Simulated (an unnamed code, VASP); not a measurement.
HfGa2As2: VASP beside the unnamed code

```xyz
5
Lattice="4.6322 0.0000 0.0000 -2.3161 4.0116 0.0000 0.0000 0.0000 5.4379" Properties=species:S:1:pos:R:3 pbc="T T T"
Hf    0.0000    0.0000    0.5029
Ga    0.0000    2.6744    4.2978
Ga    2.3161    1.3372    4.2978
As    0.0000    2.6744    1.6544
As    2.3161    1.3372    1.6544
```

Alike in both runs: functional PBE; k mesh 12 × 12 × 8; occupations gaussian, width 0.1 eV; no spin polarisation.

The unnamed code relaxed the structure, and its values are those at the end. VASP's run is a single point on that final structure, the one shown.

|  | VASP | unnamed code |
| --- | --- | --- |
| version | VASP 6.6.1 | unnamed code |
| potentials or method | VASP PAW PBE potentials, release 64 (Hf_pv, Ga_d, As) | scalar-relativistic, plane waves, PAW |
| plane-wave cutoff (eV) | 520 | 420 |
| valence electrons in the cell | 46 | 82 |

The unnamed code gave:

| Quantity | Value |
| --- | --- |
| gap on the k mesh at the Fermi level (eV) | none |
| pressure (GPa) | 0.0 |
| rms of the force components (eV/Å) | 0.002 |

Task: Estimate VASP's values.

Result: gap on the k mesh at the Fermi level (eV): none; pressure (GPa): 0.0; rms of the force components (eV/Å): 0.003.

A gap of «none» marks a metal or a gap that the smearing closes. With one functional, cell and mesh, what is left measures potentials, basis and numerics. VASP's potentials hold 46 valence electrons a cell and the unnamed code's 82, so a difference there can come from the potentials and not from the codes.

Spin-orbit coupling is off throughout.

How long it took:

- unnamed code: 140 s of wall time on 1 thread of an Intel Xeon 6975P-C (Granite Rapids), started by `dft run input.yaml --threads 1 --pin off --max-ram 2560MiB --backend cpu --events-out ev --progress --plain --runs-dir out`.

Each run was timed once on a host shared with other jobs, which can slow it. The unnamed code's time covers its whole relaxation, of 6 steps. The unnamed code was a development build. These times show the scale of the cost.
